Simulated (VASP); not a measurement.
# YbOs (Pm-3m) in VASP: further runs

The runs below take YbOs through single point, with r2SCAN.

All numbers are computed with VASP 6.6.1; they aren't measurements. Logs are shortened: lines on timing, memory, paths and dates and some standing lists are left out, and cuts for length are marked.

## (1) The cell of the first run

It takes space group Pm-3m (No. 221, cubic). Conventional cell: a = 3.372 Å, b = 3.372 Å, c = 3.372 Å, α = 90.00°, β = 90.00°, γ = 90.00°. Yb (site symmetry m-3m) has 8 Os at 2.92 Å and 6 Yb at 3.37 Å within 3.8 Å. Within 3.8 Å of Os (site symmetry m-3m) lie 8 Yb at 2.92 Å and 6 Os at 3.37 Å.

## (2) Single point, r2SCAN (volume scaled by 1.040)

POSCAR

```
YbOs
1.0
    3.3715550464      0.0000000000      0.0000000000
    0.0000000000      3.3715550464      0.0000000000
    0.0000000000      0.0000000000      3.3715550464
Yb Os
1 1
Direct
    0.0000000000      0.0000000000      0.0000000000
    0.5000000000      0.5000000000      0.5000000000
```

INCAR.step1

```
SYSTEM = YbOs
PREC     = Accurate       ! precision mode
ENCUT    = 520            ! plane-wave cutoff, eV
ISMEAR   = 0              ! smearing method
SIGMA    = 0.05           ! smearing width, eV
LREAL    = .FALSE.        ! projectors in reciprocal space
LASPH    = .TRUE.         ! aspherical terms in the spheres
NELM     = 100            ! most SCF steps
NBANDS   = 23             ! bands
GGA      = PE             ! functional
ALGO     = Normal         ! electronic algorithm
EDIFF    = 1E-4           ! SCF threshold, eV
LWAVE    = .TRUE.         ! write WAVECAR
LCHARG   = .FALSE.        ! write CHGCAR
```

INCAR.step2

```
SYSTEM = YbOs
PREC     = Accurate       ! precision mode
ENCUT    = 520            ! plane-wave cutoff, eV
EDIFF    = 1E-6           ! SCF threshold, eV
ISMEAR   = 0              ! smearing method
SIGMA    = 0.05           ! smearing width, eV
LREAL    = .FALSE.        ! projectors in reciprocal space
LASPH    = .TRUE.         ! aspherical terms in the spheres
NELM     = 100            ! most SCF steps
ALGO     = Normal         ! electronic algorithm
ISIF     = 2              ! what is computed and relaxed
LWAVE    = .FALSE.        ! write WAVECAR
LCHARG   = .FALSE.        ! write CHGCAR
METAGGA  = R2SCAN         ! meta-GGA
LMIXTAU  = .TRUE.       
NBANDS   = 23             ! bands
ISTART   = 1
```

KPOINTS

```
Automatic mesh
0
G
  10 10 10
  0 0 0
```

Potentials or basis: VASP PAW PBE potentials, release 64 (Yb, Os).

Run with:

```sh
$ cat potpaw_PBE.64/Yb/POTCAR potpaw_PBE.64/Os/POTCAR > POTCAR
$ cp INCAR.step1 INCAR
$ mpirun -np 1 vasp_std > vasp.out
$ cp INCAR.step2 INCAR
$ mpirun -np 1 vasp_std > vasp.out
```

OUTCAR:

```text
SYSTEM = YbOs
   PREC = Accurate
   ENCUT = 520
   EDIFF = 1E-6
   ISMEAR = 0
   LREAL = .FALSE.
   LASPH = .TRUE.
   NELM = 100
   ISIF = 2
   METAGGA = R2SCAN
   ISTART = 1

 ion  position               nearest neighbor table
   1  0.000  0.000  0.000-   2 2.92   2 2.92   2 2.92   2 2.92   2 2.92   2 2.92   2 2.92   2 2.92

   2  0.500  0.500  0.500-   1 2.92   1 2.92   1 2.92   1 2.92   1 2.92   1 2.92   1 2.92   1 2.92

  LATTYP: Found a simple cubic cell.
 ALAT       =     3.3715550464

  Lattice vectors:

 A1 = (   3.3715550464,   0.0000000000,   0.0000000000)
 A2 = (   0.0000000000,   3.3715550464,   0.0000000000)
 A3 = (   0.0000000000,   0.0000000000,   3.3715550464)

Analysis of symmetry for initial positions (statically):
=====================================================================
 Subroutine PRICEL returns:
 Original cell was already a primitive cell.

 Routine SETGRP: Setting up the symmetry group for a
 simple cubic supercell.

 Subroutine GETGRP returns: Found 48 space group operations
[... 9 lines left out ...]

 Routine SETGRP: Setting up the symmetry group for a
 simple cubic supercell.

 Subroutine GETGRP returns: Found 48 space group operations
[... 11 lines left out ...]
                                     Primitive cell

  volume of cell :      38.3258

  direct lattice vectors                    reciprocal lattice vectors
     3.371555046  0.000000000  0.000000000     0.296599043  0.000000000  0.000000000
     0.000000000  3.371555046  0.000000000     0.000000000  0.296599043  0.000000000
     0.000000000  0.000000000  3.371555046     0.000000000  0.000000000  0.296599043

  length of vectors
     3.371555046  3.371555046  3.371555046     0.296599043  0.296599043  0.296599043

  position of ions in fractional coordinates (direct lattice)
     0.000000000  0.000000000  0.000000000
     0.500000000  0.500000000  0.500000000

  ion indices of the primitive-cell ions
   primitive index   ion index
                 1           1
                 2           2

----------------------------------------------------------------------------------------

 KPOINTS: Automatic mesh

Automatic generation of k-mesh.
 Grid dimensions read from file:
 generate k-points for:   10   10   10

 Generating k-lattice:

  Cartesian coordinates                     Fractional coordinates (reciprocal lattice)
     0.029659904  0.000000000  0.000000000     0.100000000  0.000000000  0.000000000
     0.000000000  0.029659904  0.000000000     0.000000000  0.100000000  0.000000000
     0.000000000  0.000000000  0.029659904     0.000000000  0.000000000  0.100000000

  Length of vectors
     0.029659904  0.029659904  0.029659904

  Shift w.r.t. Gamma in fractional coordinates (k-lattice)
     0.000000000  0.000000000  0.000000000

 Subroutine IBZKPT returns following result:
 ===========================================

 Found     56 irreducible k-points:

 Following reciprocal coordinates:
            Coordinates               Weight
  0.000000  0.000000  0.000000      1.000000
  0.100000  0.000000  0.000000      6.000000
  0.200000  0.000000  0.000000      6.000000
  0.300000  0.000000  0.000000      6.000000
  0.400000  0.000000  0.000000      6.000000
  0.500000  0.000000  0.000000      3.000000
[... 16 lines left out ...]
  0.200000  0.100000  0.100000     24.000000
  0.300000  0.100000  0.100000     24.000000
 [... further k-points ...]
   k-points           NKPTS =     56   k-points in BZ     NKDIM =     56   number of bands    NBANDS=     23
   number of dos      NEDOS =    301   number of ions     NIONS =      2
   total plane-waves  NPLWV =  21952
   dimension x,y,z NGX =    28 NGY =   28 NGZ =   28
   dimension x,y,z NGXF=    56 NGYF=   56 NGZF=   56
   ions per type =               1   1
   NGX,Y,Z   is equivalent  to a cutoff of  13.81, 13.81, 13.81 a.u.
   NGXF,Y,Z  is equivalent  to a cutoff of  27.61, 27.61, 27.61 a.u.
 SYSTEM =  YbOs
   PREC   = accura    normal or accurate (medium, high low for compatibility)
   ISTART =      1    job   : 0-new  1-cont  2-samecut
   ICHARG =      0    charge: 1-file 2-atom 10-const
   ISPIN  =      1    spin polarized calculation?
   LNONCOLLINEAR =      F non collinear calculations
   LSORBIT =      F    spin-orbit coupling
   LASPH  =      T    aspherical Exc in radial PAW
   ENCUT  =  520.0 eV  38.22 Ry    6.18 a.u.   6.27  6.27  6.27*2*pi/ulx,y,z
   NELM   =    100;   NELMIN=  2; NELMDL=  0     # of ELM steps
   EDIFF  = 0.1E-05   stopping-criterion for ELM
   LREAL  =      F    real-space projection
   EDIFFG = 0.1E-04   stopping-criterion for IOM
   NSW    =      0    number of steps for IOM
   IBRION =     -1    ionic relax: 0-MD 1-quasi-New 2-CG
   NFREE  =      0    steps in history (QN), initial steepest desc. (CG)
   ISIF   =      2    stress and relaxation
   ISYM   =      2    0-nonsym 1-usesym 2-fastsym
   POTIM  = 0.5000    time-step for ionic-motion
   TEBEG  =    0.0;   TEEND  =   0.0 temperature during run
   PSTRESS=    0.0 pullay stress
   NELECT =      32.0000    total number of electrons
   NUPDOWN=      -1.0000    fix difference up-down
   EMIN   =  10.00;   EMAX   =-10.00  energy-range for DOS
   EFERMI =   0.00;   METHOD = LEGACY
   ISMEAR =     0;   SIGMA  =   0.05  broadening in eV -4-tet -1-fermi 0-gaus
   EFERMI_NEDOS =   21; number of points for ismear=-14 and -15
   IALGO  =     38    algorithm
   IMIX   =      4    mixing-type and parameters
     AMIX     =   0.40;   BMIX     =  1.00
     AMIX_MAG =   1.60;   BMIX_MAG =  1.00
  volume/ion in A,a.u.               =      19.16       129.32
  Fermi-wavevector in a.u.,A,eV,Ry     =   1.541563  2.913131 32.333103  2.376416
  Thomas-Fermi vector in A             =   2.647491
   LORBIT       =      0    0 simple, 1 ext, 2 COOP (PROOUT), +10 PAW based schemes
   METAGGA = R2SCAN    functional components
   LHFCALC =     F    Hartree Fock is set to
   AEXX    =    0.0000 exact exchange contribution
   IVDW    =     0    specifies the selected vdW correction
   LEPSILON=     F    determine dielectric tensor
   LRPA    =     F    only Hartree local field effects (RPA)
 non-spin polarized calculation
 Gauss-broadening in eV      SIGMA  =   0.05
  energy-cutoff  :      520.00
  volume of cell :       38.33
 maximum number of plane-waves:      1064
 NGX is ok and might be reduce to    28
   NGX = 13   NGY = 13   NGZ = 13

 number of electron      32.0000008 magnetization

 Free energy of the ion-electron system (eV)
  ---------------------------------------------------
  ext. energy  EPLUGINS =         0.00000000
  ---------------------------------------------------
  free energy    TOTEN  =       -88.04223925 eV

  energy without entropy =      -88.03505664  energy(sigma->0) =      -88.03864795

 E-fermi :   3.9608     XC(G=0): -13.4056

 val. band max:        3.9542443550   @ k =   0.2000   0.2000   0.2000
 cond. band min:       3.9682762057   @ k =   0.5000   0.1000   0.0000
 fundamental gap:      0.0140318508
 Fermi energy:         3.9608124103

 k-point     1 :       0.0000    0.0000    0.0000
  band No.  band energies     occupation
      1     -48.5488      2.00000
      2     -19.9317      2.00000
      3     -19.9317      2.00000
      4     -19.9317      2.00000
      5      -3.0975      2.00000
      6       0.5168      2.00000
[... 15 lines left out ...]
     22      13.2169      0.00000
     23      13.4184      0.00000

 k-point     2 :       0.1000    0.0000    0.0000
  band No.  band energies     occupation
      1     -48.5466      2.00000
      2     -19.9824      2.00000
      3     -19.9296      2.00000
      4     -19.9296      2.00000
      5      -2.8756      2.00000
      6       0.5880      2.00000
[... 15 lines left out ...]
     22      12.7885      0.00000
     23      13.0725      0.00000

 k-point     3 :       0.2000    0.0000    0.0000
  band No.  band energies     occupation
      1     -48.5409      2.00000
      2     -20.1126      2.00000
      3     -19.9240      2.00000
      4     -19.9240      2.00000
      5      -2.2409      2.00000
      6       0.7855      2.00000
[... 15 lines left out ...]
     22      11.9615      0.00000
     23      12.7022      0.00000

 k-point     4 :       0.3000    0.0000    0.0000
  band No.  band energies     occupation
      1     -48.5339      2.00000
      2     -20.2687      2.00000
      3     -19.9171      2.00000
      4     -19.9171      2.00000
      5      -1.2885      2.00000
      6       1.0558      2.00000
[... 15 lines left out ...]
     22      12.1997      0.00000
     23      12.2514      0.00000

 k-point     5 :       0.4000    0.0000    0.0000
  band No.  band energies     occupation
      1     -48.5282      2.00000
      2     -20.3914      2.00000
      3     -19.9115      2.00000
      4     -19.9115      2.00000
      5      -0.2184      2.00000
      6       1.2998      2.00000
[... 15 lines left out ...]
     22      11.8888      0.00000
     23      13.0869      0.00000

 k-point     6 :       0.5000    0.0000    0.0000
  band No.  band energies     occupation
      1     -48.5260      2.00000
      2     -20.4374      2.00000
      3     -19.9093      2.00000
      4     -19.9093      2.00000
      5       0.3983      2.00000
      6       1.3998      2.00000
[... 15 lines left out ...]
     22      11.7500      0.00000
     23      13.6365      0.00000

 k-point     7 :       0.1000    0.1000    0.0000
  band No.  band energies     occupation
      1     -48.5445      2.00000
      2     -19.9879      2.00000
      3     -19.9707      2.00000
      4     -19.9271      2.00000
      5      -2.6622      2.00000
      6       0.6904      2.00000
[... 353 lines left out ...]
     22      12.8104      0.00000
     23      13.7246      0.00000

 k-point    21 :       0.5000    0.5000    0.0000
  band No.  band energies     occupation
      1     -48.5077      2.00000
      2     -20.3209      2.00000
      3     -20.3209      2.00000
      4     -19.8523      2.00000
      5      -0.2083      2.00000
      6       0.4054      2.00000
[... 15 lines left out ...]
     22      12.9102      0.00000
     23      13.8405      0.00000

 k-point    22 :       0.1000    0.1000    0.1000
  band No.  band energies     occupation
      1     -48.5424      2.00000
      2     -19.9910      2.00000
      3     -19.9686      2.00000
      4     -19.9686      2.00000
      5      -2.4553      2.00000
      6       0.8424      2.00000
[... 15 lines left out ...]
     22      11.5716      0.00000
     23      15.1593      0.00000

 k-point    23 :       0.2000    0.1000    0.1000
  band No.  band energies     occupation
      1     -48.5369      2.00000
      2     -20.1039      2.00000
      3     -19.9699      2.00000
      4     -19.9629      2.00000
      5      -1.8678      2.00000
      6       1.0092      2.00000
[... 15 lines left out ...]
     22      11.7529      0.00000
     23      14.1586      0.00000

 k-point    24 :       0.3000    0.1000    0.1000
  band No.  band energies     occupation
      1     -48.5301      2.00000
      2     -20.2537      2.00000
      3     -19.9570      2.00000
      4     -19.9558      2.00000
      5      -1.0021      2.00000
      6       1.2327      2.00000
[... 15 lines left out ...]
     22      11.9023      0.00000
     23      13.4310      0.00000

 [... further k-points ...]
[... 5 lines left out ...]
  --------------------------------------------------------------------------------------
  -------------------------------------------------------------------------------------
  Total       -0.9968038     -0.9968038     -0.9968038      0.0000000      0.0000000     -0.0000000
  in kB      -41.6705778    -41.6705778    -41.6705778      0.0000000      0.0000000     -0.0000000
  external PRESSURE =     -41.6705778 kB  Pullay stress =       0.0000000 kB

 VOLUME and BASIS-vectors are now :
 -----------------------------------------------------------------------------
  energy-cutoff  :      520.00
  volume of cell :       38.33
      direct lattice vectors                 reciprocal lattice vectors
     3.371555046  0.000000000  0.000000000     0.296599043  0.000000000  0.000000000
     0.000000000  3.371555046  0.000000000     0.000000000  0.296599043  0.000000000
     0.000000000  0.000000000  3.371555046     0.000000000  0.000000000  0.296599043

 POSITION                                       TOTAL-FORCE (eV/Angst)
 -----------------------------------------------------------------------------------
      0.00000      0.00000      0.00000         0.000000      0.000000      0.000000
      1.68578      1.68578      1.68578         0.000000      0.000000      0.000000
 -----------------------------------------------------------------------------------
    total drift:                               -0.000000      0.000000     -0.000000

  FREE ENERGIE OF THE ION-ELECTRON SYSTEM (eV)
  ---------------------------------------------------
  free  energy   TOTEN  =       -88.0422392515 eV

  energy  without entropy=      -88.0350566435  energy(sigma->0) =      -88.03864795
```

Wall time 2.7 min (1 thread of Intel Xeon Platinum 8488C (Sapphire Rapids), shared host); peak memory 0.22 GiB.

What came out:

| Item | Value |
| --- | --- |
| Free energy | -88.0422 eV |
| Pressure | -4.2 GPa |
| Band gap on the k mesh | zero (band 16 reaches 5.37 eV, above the bottom of band 17 at 3.60 eV) |

Levels at points of the mesh, in eV from the Fermi level:
| k point | band 14 | band 15 | band 16 | band 17 | band 18 | band 19 |
| --- | --- | --- | --- | --- | --- | --- |
| (0.00, 0.00, 0.00) | -0.47 | -0.36 | -0.36 | -0.36 | 5.07 | 5.07 |
| (0.50, 0.00, 0.00) | -0.27 | 0.05 | 0.05 | 0.63 | 1.94 | 2.28 |
| (0.50, 0.50, 0.00) | -0.51 | -0.41 | 1.38 | 1.79 | 2.46 | 2.46 |
| (0.50, 0.50, 0.50) | -0.50 | 0.10 | 0.10 | 0.10 | 1.46 | 1.46 |

Caveat: the PAW data sets were made with another functional, which shifts forces and pressure a little; spin-orbit coupling is left out, which moves the levels of the heavy elements; without U or exact exchange the f levels are misplaced, which can close gaps and shift moments and volumes.

## (3) Single point, r2SCAN (volume scaled by 1.070)

POSCAR

```
YbOs
1.0
    3.4036670272      0.0000000000      0.0000000000
    0.0000000000      3.4036670272      0.0000000000
    0.0000000000      0.0000000000      3.4036670272
Yb Os
1 1
Direct
    0.0000000000      0.0000000000      0.0000000000
    0.5000000000      0.5000000000      0.5000000000
```

INCAR.step1

```
SYSTEM = YbOs
PREC = Accurate
ENCUT = 520
ISMEAR = 0
SIGMA = 0.05
LREAL = .FALSE.
LASPH = .TRUE.
NELM = 60
NBANDS = 23
GGA = PE
ALGO = Normal
EDIFF = 1E-4
LWAVE = .TRUE.
LCHARG = .FALSE.
```

INCAR.step2

```
SYSTEM = YbOs
PREC = Accurate
ENCUT = 520
EDIFF = 1E-6
ISMEAR = 0
SIGMA = 0.05
LREAL = .FALSE.
LASPH = .TRUE.
NELM = 60
ALGO = Normal
ISIF = 2
LWAVE = .FALSE.
LCHARG = .FALSE.
METAGGA = R2SCAN
LMIXTAU = .TRUE.
NBANDS = 23
ISTART = 1
```

KPOINTS

```
regular mesh
0
G
  10 10 10
  0 0 0
```

Potentials or basis: VASP PAW PBE potentials, release 64 (Yb, Os).

Run with:

```sh
$ cat potpaw_PBE.64/Yb/POTCAR potpaw_PBE.64/Os/POTCAR > POTCAR
$ cp INCAR.step1 INCAR
$ mpirun -np 1 vasp_std > vasp.out
$ cp INCAR.step2 INCAR
$ mpirun -np 1 vasp_std > vasp.out
```

It took 2.9 min on 1 thread of Intel Xeon Platinum 8488C (Sapphire Rapids), shared host; peak memory 0.22 GiB.

Results (log left out):

```yaml
Free_energy: -88.0008 eV
Pressure: -7.5 GPa
Band_gap_on_the_k_mesh: zero (band 16 reaches 5.12 eV, above the bottom of band 17 at 3.41 eV)
```

Levels at points of the mesh, in eV from the Fermi level:
| k point | band 13 | band 14 | band 15 | band 16 | band 17 | band 18 | band 19 | band 20 |
| --- | --- | --- | --- | --- | --- | --- | --- | --- |
| (0.00, 0.00, 0.00) | -0.47 | -0.45 | -0.33 | -0.33 | -0.33 | 5.01 | 5.01 | 9.09 |
| (0.50, 0.00, 0.00) | -0.48 | -0.26 | 0.04 | 0.04 | 0.61 | 1.86 | 2.35 | 4.26 |
| (0.50, 0.50, 0.00) | -0.50 | -0.50 | -0.39 | 1.34 | 1.73 | 2.36 | 2.36 | 5.73 |
| (0.50, 0.50, 0.50) | -0.48 | -0.48 | 0.15 | 0.15 | 0.15 | 1.42 | 1.42 | 4.61 |

Caveat: the PAW data sets were made with another functional, which shifts forces and pressure a little; spin-orbit coupling is left out, which moves the levels of the heavy elements; without U or exact exchange the f levels are misplaced, which can close gaps and shift moments and volumes. Spin polarisation is off, so any magnetic state and its effect on volume and gap are missing.
